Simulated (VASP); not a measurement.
# Cu in VASP: single point with LDA

Aim: the single point of Cu with LDA.

All numbers are computed with VASP 6.6.1; they aren't measurements. Logs are shortened: lines on timing, memory, paths and dates and some standing lists are left out, and cuts for length are marked.

## Step 1: The cell of the first run

The cell holds a slab with vacuum, 12 atoms: a = 2.534 Å, b = 4.831 Å, c = 27.004 Å, α = 90.00°, β = 90.00°, γ = 105.21°.

## Step 2: Single point, LDA

INCAR

```
SYSTEM = Cu
PREC = Accurate ; ENCUT = 520
EDIFF = 1E-6 ; ISMEAR = 0
SIGMA = 0.1 ; LREAL = .False.
LASPH = .True. ; NELM = 100
ALGO = Normal ; ISIF = 2
LWAVE = .False. ; LCHARG = .False.
LDIPOL = .True. ; IDIPOL = 3
DIPOL = 0.5 0.5 0.497 ; ISYM = 0
NBANDS = 78
```

KPOINTS

```
regular mesh
0
Gamma
  10 6 1
  0 0 0
```

POSCAR

```
Cu
1.0
    2.5340966700     -0.0000000014      0.0000000000
   -1.2670483325      4.6614884607      0.0000000000
    0.0000000000      0.0000000000     27.0035249395
Cu
12
Direct
    0.7819987050      0.5639974100      0.3147737201
    0.0504691400      0.1009382800      0.3267238050
    0.3928213200      0.7856426400      0.3864742192
    0.6612917550      0.3225835100      0.3984243041
    0.0036439400      0.0072878800      0.4581747080
    0.2721143750      0.5442287500      0.4701247929
    0.6115873659      0.2236808594      0.5272794521
    0.8830254241      0.7629596938      0.5391351761
    0.2227777579      0.4430230144      0.5957713442
    0.4908676608      0.9761595937      0.6087728433
    0.8323748086      0.6586059895      0.6652496749
    0.1022067610      0.2001265703      0.6751198437
```

Potentials or basis: VASP PAW LDA potentials, release 64 (Cu).

Run with:

```bash
$ cat potpaw_LDA.64/Cu/POTCAR > POTCAR
$ mpirun -np 1 vasp_std > vasp.out
```

OUTCAR:

```text
SYSTEM = Cu
   PREC = Accurate
   ENCUT = 520
   EDIFF = 1E-6
   ISMEAR = 0
   LREAL = .False.
   LASPH = .True.
   NELM = 100
   ISIF = 2
   ISYM = 0

 ion  position               nearest neighbor table
   1  0.782  0.564  0.315-   2 2.52   2 2.52   2 2.52   4 2.52   3 2.53   3 2.53
   2  0.050  0.101  0.327-   1 2.52   1 2.52   1 2.52   3 2.52   3 2.52   4 2.53   4 2.53
   3  0.393  0.786  0.386-   6 2.52   4 2.52   4 2.52   4 2.52   2 2.52   2 2.52   5 2.53   5 2.53
                             1 2.53   1 2.53
   4  0.661  0.323  0.398-   5 2.52   5 2.52   3 2.52   3 2.52   3 2.52   1 2.52   6 2.53   6 2.53
                             2 2.53   2 2.53
   5  0.004  0.007  0.458-   8 2.47   7 2.47   7 2.47   4 2.52   4 2.52   6 2.52   6 2.52   6 2.52
                             3 2.53   3 2.53
   6  0.272  0.544  0.470-   8 2.47   8 2.48   7 2.49   7 2.49   3 2.52   5 2.52   5 2.52   5 2.52
                             4 2.53   4 2.53
   7  0.612  0.224  0.527-   9 2.46   9 2.47   5 2.47   5 2.47  10 2.48   6 2.49   6 2.49   8 2.51
                             8 2.52   8 2.53
   8  0.883  0.763  0.539-   5 2.47   6 2.47  10 2.47   6 2.48  10 2.48   9 2.48   9 2.48   7 2.51
                             7 2.52   7 2.53
   9  0.223  0.443  0.596-  12 2.42   7 2.46   7 2.47  11 2.47  11 2.48   8 2.48   8 2.48  10 2.51
                            10 2.54  10 2.54
  10  0.491  0.976  0.609-  12 2.43  12 2.43  11 2.47   8 2.47  11 2.47   8 2.48   7 2.48   9 2.51
                             9 2.54   9 2.54
  11  0.832  0.659  0.665-  10 2.47   9 2.47  10 2.47   9 2.48  12 2.50  12 2.50  12 2.54
  12  0.102  0.200  0.675-   9 2.42  10 2.43  10 2.43  11 2.50  11 2.50  11 2.54

IMPORTANT INFORMATION: All symmetrisations will be switched off!
NOSYMM: (Re-)initialisation of all symmetry stuff for point group C_1.

----------------------------------------------------------------------------------------

                                     Primitive cell

  volume of cell :     318.9835

  direct lattice vectors                    reciprocal lattice vectors
     2.534096670 -0.000000001  0.000000000     0.394617937  0.107261876  0.000000000
    -1.267048332  4.661488461  0.000000000     0.000000000  0.214523753  0.000000000
     0.000000000  0.000000000 27.003524940     0.000000000  0.000000000  0.037032202

  length of vectors
     2.534096670  4.830619644 27.003524940     0.408935724  0.214523753  0.037032202

  position of ions in fractional coordinates (direct lattice)
     0.781998705  0.563997410  0.314773720
     0.050469140  0.100938280  0.326723805
     0.392821320  0.785642640  0.386474219
     0.661291755  0.322583510  0.398424304
     0.003643940  0.007287880  0.458174708
     0.272114375  0.544228750  0.470124793
     0.611587366  0.223680859  0.527279452
     0.883025424  0.762959694  0.539135176
     0.222777758  0.443023014  0.595771344
     0.490867661  0.976159594  0.608772843
     0.832374809  0.658605990  0.665249675
     0.102206761  0.200126570  0.675119844

  ion indices of the primitive-cell ions
   primitive index   ion index
                 1           1
                 2           2
                 3           3
                 4           4
                 5           5
                 6           6
                 7           7
                 8           8
                 9           9
                10          10
                11          11
                12          12

----------------------------------------------------------------------------------------

 KPOINTS: regular mesh

Automatic generation of k-mesh.
 Grid dimensions read from file:
 generate k-points for:   10    6    1

 Generating k-lattice:

  Cartesian coordinates                     Fractional coordinates (reciprocal lattice)
     0.039461794  0.010726188  0.000000000     0.100000000 -0.000000000  0.000000000
     0.000000000  0.035753959  0.000000000     0.000000000  0.166666667  0.000000000
     0.000000000  0.000000000  0.037032202     0.000000000  0.000000000  1.000000000

  Length of vectors
     0.040893572  0.035753959  0.037032202

  Shift w.r.t. Gamma in fractional coordinates (k-lattice)
     0.000000000  0.000000000  0.000000000

 -----------------------------------------------------------------------------
[... 19 lines left out ...]
      ... skipping the blow-up phase ...

 Subroutine IBZKPT returns following result:
 ===========================================

 Found     32 irreducible k-points:

 Following reciprocal coordinates:
            Coordinates               Weight
  0.000000  0.000000  0.000000      1.000000
  0.100000 -0.000000  0.000000      2.000000
  0.200000 -0.000000  0.000000      2.000000
  0.300000 -0.000000  0.000000      2.000000
  0.400000  0.000000  0.000000      2.000000
  0.500000  0.000000  0.000000      1.000000
[... 16 lines left out ...]
 -0.400000  0.333333  0.000000      2.000000
 -0.300000  0.333333  0.000000      2.000000
 [... further k-points ...]
   k-points           NKPTS =     32   k-points in BZ     NKDIM =     32   number of bands    NBANDS=     78
   number of dos      NEDOS =    301   number of ions     NIONS =     12
   total plane-waves  NPLWV = 151200
   dimension x,y,z NGX =    20 NGY =   36 NGZ =  210
   dimension x,y,z NGXF=    40 NGYF=   72 NGZF=  420
   ions per type =              12
   NGX,Y,Z   is equivalent  to a cutoff of  13.12, 12.39, 12.93 a.u.
   NGXF,Y,Z  is equivalent  to a cutoff of  26.24, 24.78, 25.86 a.u.
 SYSTEM =  Cu
   PREC   = accura    normal or accurate (medium, high low for compatibility)
   ISTART =      0    job   : 0-new  1-cont  2-samecut
   ICHARG =      2    charge: 1-file 2-atom 10-const
   ISPIN  =      1    spin polarized calculation?
   LNONCOLLINEAR =      F non collinear calculations
   LSORBIT =      F    spin-orbit coupling
   LASPH  =      T    aspherical Exc in radial PAW
   ENCUT  =  520.0 eV  38.22 Ry    6.18 a.u.   4.71  8.98 50.21*2*pi/ulx,y,z
   NELM   =    100;   NELMIN=  2; NELMDL= -5     # of ELM steps
   EDIFF  = 0.1E-05   stopping-criterion for ELM
   LREAL  =      F    real-space projection
   EDIFFG = 0.1E-04   stopping-criterion for IOM
   NSW    =      0    number of steps for IOM
   IBRION =     -1    ionic relax: 0-MD 1-quasi-New 2-CG
   NFREE  =      0    steps in history (QN), initial steepest desc. (CG)
   ISIF   =      2    stress and relaxation
   ISYM   =      0    0-nonsym 1-usesym 2-fastsym
   POTIM  = 0.5000    time-step for ionic-motion
   TEBEG  =    0.0;   TEEND  =   0.0 temperature during run
   PSTRESS=    0.0 pullay stress
   NELECT =     132.0000    total number of electrons
   NUPDOWN=      -1.0000    fix difference up-down
   EMIN   =  10.00;   EMAX   =-10.00  energy-range for DOS
   EFERMI =   0.00;   METHOD = LEGACY
   ISMEAR =     0;   SIGMA  =   0.10  broadening in eV -4-tet -1-fermi 0-gaus
   EFERMI_NEDOS =   21; number of points for ismear=-14 and -15
   IALGO  =     38    algorithm
   IMIX   =      4    mixing-type and parameters
     AMIX     =   0.40;   BMIX     =  1.00
     AMIX_MAG =   1.60;   BMIX_MAG =  1.00
  volume/ion in A,a.u.               =      26.58       179.38
  Fermi-wavevector in a.u.,A,eV,Ry     =   1.219954  2.305378 20.249378  1.488287
  Thomas-Fermi vector in A             =   2.355188
   LORBIT       =      0    0 simple, 1 ext, 2 COOP (PROOUT), +10 PAW based schemes
   GGA     = CA    functional components
   LHFCALC =     F    Hartree Fock is set to
   AEXX    =    0.0000 exact exchange contribution
   IVDW    =     0    specifies the selected vdW correction
   LEPSILON=     F    determine dielectric tensor
   LRPA    =     F    only Hartree local field effects (RPA)
 non-spin polarized calculation
 Gauss-broadening in eV      SIGMA  =   0.10
  energy-cutoff  :      520.00
  volume of cell :      318.98
 maximum number of plane-waves:      8658
   NGX =  9   NGY = 17   NGZ =101

 dipolmoment           0.000000      0.000000      0.000255 electrons x Angstroem

 number of electron     132.0000054 magnetization

 dipolmoment           0.000000      0.000000     -0.003162 electrons x Angstroem

 Free energy of the ion-electron system (eV)
  ---------------------------------------------------
  ext. energy  EPLUGINS =         0.00000000
  ---------------------------------------------------
  free energy    TOTEN  =       -53.45206754 eV

  energy without entropy =      -53.42320708  energy(sigma->0) =      -53.43763731

 E-fermi :   0.5579     XC(G=0):  -6.4056

 val. band max:        0.5416870646   @ k =   0.0000   0.0000   0.0000
 cond. band min:       0.5602987328   @ k =   0.5000   0.5000   0.0000
 fundamental gap:      0.0186116682
 Fermi energy:         0.5578710675

 k-point     1 :       0.0000    0.0000    0.0000
  band No.  band energies     occupation
      1      -8.9652      2.00000
      2      -8.1441      2.00000
      3      -6.9834      2.00000
      4      -5.6183      2.00000
      5      -4.8059      2.00000
      6      -4.7657      2.00000
[... 1933 lines left out ...]
     77       7.0841      0.00000
     78       7.3807      0.00000

 [... further k-points ...]

------------------------ aborting loop because EDIFF is reached ----------------------------------------

 vacuum level on the upper side and lower side of the slab       (xc-potential included)        -0.309        -0.260

  FORCE on cell =-STRESS in cart. coord.  units (eV):
  Direction    XX          YY          ZZ          XY          YZ          ZX
  --------------------------------------------------------------------------------------
  -------------------------------------------------------------------------------------
  Total       -6.6394575     -6.3283486     -2.3779898      0.0794594     -0.2639726      0.0318032
  in kB      -33.3483942    -31.7857690    -11.9440693      0.3991054     -1.3258706      0.1597399
  external PRESSURE =     -25.6927442 kB  Pullay stress =       0.0000000 kB

 VOLUME and BASIS-vectors are now :
 -----------------------------------------------------------------------------
  energy-cutoff  :      520.00
  volume of cell :      318.98
      direct lattice vectors                 reciprocal lattice vectors
     2.534096670 -0.000000001  0.000000000     0.394617937  0.107261876  0.000000000
    -1.267048332  4.661488461  0.000000000     0.000000000  0.214523753  0.000000000
     0.000000000  0.000000000 27.003524940     0.000000000  0.000000000  0.037032202

 POSITION                                       TOTAL-FORCE (eV/Angst)
 -----------------------------------------------------------------------------------
      1.26705      2.62907      8.50000         0.003656     -0.021961      0.557906
      0.00000      0.47052      8.82269        -0.006820      0.073362      0.243683
      0.00000      3.66226     10.43617        -0.006048      0.061234     -0.182518
      1.26705      1.50372     10.75886         0.003520     -0.032063     -0.037563
      0.00000      0.03397     12.37233        -0.008944     -0.050729     -0.328858
      0.00000      2.53692     12.69503         0.013303     -0.030748     -0.321901
      1.26641      1.04269     14.23840        -0.003547     -0.004847     -0.003080
      1.27096      3.55653     14.55855         0.003085      0.009610      0.005276
      0.00321      2.06515     16.08793        -0.003263     -0.005870     -0.011143
      0.00706      4.55036     16.43901         0.003623      0.003309      0.006881
      1.27483      3.07008     17.96409        -0.001068      0.000188      0.027152
      0.00543      0.93289     18.23062         0.002503     -0.001484      0.044165
 -----------------------------------------------------------------------------------
    total drift:                               -0.000242     -0.000242      0.005670

  FREE ENERGIE OF THE ION-ELECTRON SYSTEM (eV)
  ---------------------------------------------------
  free  energy   TOTEN  =       -53.4520675423 eV

  energy  without entropy=      -53.4232070815  energy(sigma->0) =      -53.43763731

 vacuum level on the upper side and lower side of the slab         5.224         5.274
```

It took 63 min on 1 thread of AMD EPYC 7R13, shared host; peak memory 0.64 GiB.

Results:

```
Free energy            : -53.4521 eV
Largest force          : 0.558 eV/Å
Band gap on the k mesh : zero (bands 66 and 67 overlap by 3.47 eV)
```

Forces in eV/Å, atoms in the order of the input:
```
Cu   0.004 -0.022  0.558
Cu  -0.007  0.073  0.244
Cu  -0.006  0.061 -0.183
Cu   0.004 -0.032 -0.038
Cu  -0.009 -0.051 -0.329
Cu   0.013 -0.031 -0.322
Cu  -0.004 -0.005 -0.003
Cu   0.003  0.010  0.005
Cu  -0.003 -0.006 -0.011
Cu   0.004  0.003  0.007
Cu  -0.001  0.000  0.027
Cu   0.003 -0.001  0.044
```
